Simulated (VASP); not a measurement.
# Ti (P6_3/mmc) in VASP: a series of runs, part 2 of 2

VASP 6.6.1.

## 4. Single point, PBEsol (strain -0.040 along x and y, +0.040 along z)

Contents of INCAR:

```
SYSTEM = Ti
  PREC = Accurate
  ENCUT = 520
  EDIFF = 1E-6
  ISMEAR = 0
  SIGMA = 0.15
  LREAL = .False.
  LASPH = .True.
  NELM = 60
  ALGO = Fast
  ISIF = 2
  LWAVE = .False.
  LCHARG = .True.
  GGA = PS
  LELF = .True.
  LVHAR = .True.
  NBANDS = 19
```

Contents of KPOINTS:

```
Automatic mesh
0
Gamma
  18 18 10
  0 0 0
```

Contents of POSCAR:

```
Ti
1.0
    2.8319979460      0.0000000000      0.0000000000
   -1.4159989730      2.4525821647      0.0000000000
    0.0000000000      0.0000000000      4.8734400000
Ti
2
Direct
    0.3333333333      0.6666666667      0.2500000000
    0.6666666667      0.3333333333      0.7500000000
```

Potentials or basis: VASP PAW PBE potentials, release 64 (Ti_sv).

On the command line:

```sh
$ cat potpaw_PBE.64/Ti_sv/POTCAR > POTCAR
$ mpirun -np 1 vasp_std > vasp.out
```

OUTCAR:

```text
SYSTEM = Ti
   PREC = Accurate
   ENCUT = 520
   EDIFF = 1E-6
   ISMEAR = 0
   LREAL = .False.
   LASPH = .True.
   NELM = 60
   ISIF = 2
   GGA = PS

 ion  position               nearest neighbor table
   1  0.333  0.667  0.250-
   2  0.667  0.333  0.750-

  LATTYP: Found a hexagonal cell.
 ALAT       =     2.8319979460
 C/A-ratio  =     1.7208487057

  Lattice vectors:

 A1 = (   2.8319979460,   0.0000000000,   0.0000000000)
[... 717 lines left out ...]

------------------------ aborting loop because EDIFF is reached ----------------------------------------

  FORCE on cell =-STRESS in cart. coord.  units (eV):
  Direction    XX          YY          ZZ          XY          YZ          ZX
  --------------------------------------------------------------------------------------
  -------------------------------------------------------------------------------------
  Total        0.2453637      0.2453637     -1.5727325      0.0000000     -0.0000000      0.0000000
  in kB       11.6136523     11.6136523    -74.4411914      0.0000000     -0.0000000      0.0000000
  external PRESSURE =     -17.0712956 kB  Pullay stress =       0.0000000 kB

 VOLUME and BASIS-vectors are now :
 -----------------------------------------------------------------------------
  energy-cutoff  :      520.00
  volume of cell :       33.85
      direct lattice vectors                 reciprocal lattice vectors
     2.831997946  0.000000000  0.000000000     0.353107601  0.203866768  0.000000000
    -1.415998973  2.452582165  0.000000000     0.000000000  0.407733537  0.000000000
     0.000000000  0.000000000  4.873440000     0.000000000  0.000000000  0.205193867

 POSITION                                       TOTAL-FORCE (eV/Angst)
 -----------------------------------------------------------------------------------
     -0.00000      1.63505      1.21836         0.000000     -0.000000      0.000000
      1.41600      0.81753      3.65508        -0.000000      0.000000      0.000000
 -----------------------------------------------------------------------------------
    total drift:                                0.000000     -0.000000      0.000000

  FREE ENERGIE OF THE ION-ELECTRON SYSTEM (eV)
  ---------------------------------------------------
  free  energy   TOTEN  =       -16.6347698491 eV

  energy  without entropy=      -16.6104225492  energy(sigma->0) =      -16.62259620
```

OSZICAR:

```text
N       E                     dE             d eps       ncg     rms          rms(c)
DAV:   1     0.261091264871E+03    0.26109E+03   -0.13038E+04  8436   0.158E+03
DAV:   2     0.113173768848E+02   -0.24977E+03   -0.24564E+03  8652   0.440E+02
DAV:   3    -0.175805750292E+02   -0.28898E+02   -0.28550E+02 15624   0.123E+02
[... 29 lines left out ...]
RMM:  33    -0.166347661864E+02   -0.16016E-05   -0.20573E-05 10096   0.188E-02    0.166E-02
RMM:  34    -0.166347673462E+02   -0.11598E-05   -0.14490E-05  9637   0.161E-02    0.155E-02
RMM:  35    -0.166347683980E+02   -0.10518E-05   -0.13102E-05  9596   0.163E-02    0.131E-02
RMM:  36    -0.166347692014E+02   -0.80334E-06   -0.10004E-05  8543   0.144E-02    0.115E-02
RMM:  37    -0.166347698491E+02   -0.64771E-06   -0.81419E-06  9228   0.139E-02
   1 F= -.16634770E+02 E0= -.16622596E+02  d E =-.243473E-01
```

Wall time 4.4 min (1 thread of AMD EPYC 9R45 (Zen 5), shared host); peak memory 0.21 GiB.

What came out:

```
Free energy            : -16.6348 eV
Pressure               : -1.7 GPa
Band gap on the k mesh : zero (bands 12 and 13 overlap by 0.74 eV)
```

Stress tensor (GPa, compression positive):
```
 1.16  0.00  0.00
 0.00  1.16  0.00
 0.00  0.00 -7.44
```

Levels at points of the mesh, in eV from the Fermi level:
```csv
k point,band 9,band 10,band 11,band 12,band 13,band 14,band 15,band 16
"(0.00, 0.00, 0.00)",-6.23,-2.80,0.16,0.41,0.91,0.91,1.30,1.30
"(0.50, 0.00, 0.00)",-2.29,-2.19,-1.97,-0.23,0.37,0.94,0.95,3.57
"(0.00, 0.00, 0.50)",-4.53,-4.53,-0.22,-0.22,0.92,0.92,0.92,0.92
"(0.50, 0.00, 0.50)",-2.59,-2.59,-0.99,-0.99,1.54,1.54,2.05,2.05
```

Caveat: the cell differs from its parent crystal (strain -0.040 along x and y, +0.040 along z); the stress differs along the axes, from -7 to 1 GPa; the PAW data sets were made with another functional, which shifts forces and pressure a little.

## 5. Single point, PBEsol (strain -0.040 along x and y, +0.080 along z)

Contents of INCAR:

```
  PREC = Accurate
  ENCUT = 520
  EDIFF = 1E-6
  ISMEAR = 0
  SIGMA = 0.15
  LREAL = F
  LASPH = T
  NELM = 60
  ALGO = Fast
  ISIF = 2
  LWAVE = F
  LCHARG = F
  GGA = PS
  NBANDS = 19
```

Contents of KPOINTS:

```
Automatic mesh
0
Gamma
  18 18 10
```

Changes to POSCAR since step 4:

```diff
@@ -4,3 +4,3 @@
    -1.4159989730      2.4525821647      0.0000000000
-    0.0000000000      0.0000000000      4.8734400000
+    0.0000000000      0.0000000000      5.0608800000
 Ti
```

On the command line:

```sh
$ cat potpaw_PBE.64/Ti_sv/POTCAR > POTCAR
$ mpirun -np 1 vasp_std > vasp.out
```

Wall time 4.2 min (1 thread of AMD EPYC 9R45 (Zen 5), shared host); peak memory 0.22 GiB.

It converged, with:

- Free energy: -16.5513 eV
- Pressure: -5.7 GPa
- Band gap on the k mesh: zero (bands 12 and 13 overlap by 0.49 eV)

Stress tensor (GPa, compression positive):
```
 -1.98   0.00   0.00
  0.00  -1.98   0.00
  0.00   0.00 -13.21
```

Levels at points of the mesh, in eV from the Fermi level:
```
           k point  band 10  band 11  band 12  band 13  band 14  band 15
(0.00, 0.00, 0.00)    -2.77    -0.19     0.20     0.94     0.94     1.25
(0.50, 0.00, 0.00)    -2.08    -1.87    -0.11     0.24     0.81     1.12
(0.00, 0.00, 0.50)    -4.56    -0.34    -0.34     0.97     0.97     0.97
(0.50, 0.00, 0.50)    -2.47    -1.00    -1.00     1.51     1.51     2.08
```

Caveat: the cell differs from its parent crystal (strain -0.040 along x and y, +0.080 along z); the stress differs along the axes, from -13 to -2 GPa; the PAW data sets were made with another functional, which shifts forces and pressure a little.

## 6. Single point, PBEsol (strain +0.040 along x and y, -0.080 along z)

Contents of INCAR:

```
SYSTEM = Ti
PREC = Accurate
ENCUT = 520
EDIFF = 1E-7
ISMEAR = 0
SIGMA = 0.15
LREAL = .FALSE.
LASPH = .TRUE.
NELM = 80
ALGO = Fast
ISIF = 2
LWAVE = .FALSE.
LCHARG = .FALSE.
GGA = PS
NBANDS = 19
```

Contents of KPOINTS:

```
Automatic mesh
0
G
  18 18 10
  0 0 0
```

Contents of POSCAR:

```
Ti
1.0
    3.0679977748      0.0000000000      0.0000000000
   -1.5339988874      2.6569640117      0.0000000000
    0.0000000000      0.0000000000      4.3111200000
Ti
2
Direct
    0.3333333333      0.6666666667      0.2500000000
    0.6666666667      0.3333333333      0.7500000000
```

Potentials or basis: VASP PAW PBE potentials, release 64 (Ti_sv).

On the command line:

```sh
$ cat potpaw_PBE.64/Ti_sv/POTCAR > POTCAR
$ mpirun -np 1 vasp_std > vasp.out
```

Run time: 4.3 min. Hardware: 1 thread of AMD EPYC 9R45 (Zen 5), shared host; peak memory 0.21 GiB.

The run converged. Its results:

```yaml
Free_energy: -16.5607 eV
Pressure: -5.0 GPa
Band_gap_on_the_k_mesh: zero (bands 12 and 13 overlap by 1.03 eV)
```

Stress tensor (GPa, compression positive):
```
-8.55  0.00  0.00
 0.00 -8.55  0.00
 0.00  0.00  1.98
```

Levels at points of the mesh, in eV from the Fermi level:
```csv
k point,band 10,band 11,band 12,band 13,band 14,band 15
"(0.00, 0.00, 0.00)",-2.61,0.62,0.62,1.06,1.06,1.32
"(0.50, 0.00, 0.00)",-2.21,-1.61,-1.00,-0.04,1.09,1.69
"(0.00, 0.00, 0.50)",-4.01,0.30,0.30,0.30,0.30,0.60
"(0.50, 0.00, 0.50)",-2.46,-0.55,-0.55,1.30,1.30,1.39
```

Caveat: the cell differs from its parent crystal (strain +0.040 along x and y, -0.080 along z); the stress differs along the axes, from -9 to 2 GPa; the PAW data sets were made with another functional, which shifts forces and pressure a little.

## 7. Summary

```csv
cell,further INCAR settings,gap on the mesh (eV),pressure (GPa)
"a = 2.832, b = 2.832, c = 4.686 Å, angles 90.0, 90.0, 120.0°, 2 atoms",ALGO = Fast; EDIFF = 1e-06; NBANDS = 19,none,3.0
"a = 2.950, b = 2.950, c = 4.499 Å, angles 90.0, 90.0, 120.0°, 2 atoms",ALGO = Fast; EDIFF = 1e-06; NBANDS = 19,none,-1.9
"a = 2.832, b = 2.832, c = 4.873 Å, angles 90.0, 90.0, 120.0°, 2 atoms",ALGO = Fast; EDIFF = 1e-06; NBANDS = 19,none,-1.7
"a = 2.832, b = 2.832, c = 5.061 Å, angles 90.0, 90.0, 120.0°, 2 atoms",ALGO = Fast; EDIFF = 1e-06; NBANDS = 19,none,-5.7
"a = 3.068, b = 3.068, c = 4.311 Å, angles 90.0, 90.0, 120.0°, 2 atoms",ALGO = Fast; EDIFF = 1e-07; NBANDS = 19,none,-5.0
```

Alike in all rows: task single point; level PBEsol; potentials or basis VASP PAW PBE potentials, release 64 (Ti_sv); no spin polarisation; k mesh 18 × 18 × 10; cutoff (eV) 520; smearing gaussian 0.15 eV.

Caveats: the PAW data sets were made with another functional, which shifts forces and pressure a little; the stress differs along the axes, from -0 to 5 GPa (at least some runs); the stress differs along the axes, from -7 to 1 GPa (at least some runs); the stress differs along the axes, from -13 to -2 GPa (at least some runs); the stress differs along the axes, from -9 to 2 GPa (at least some runs).

Total energies depend on the potentials used, so only differences within one code and one set of settings carry meaning.
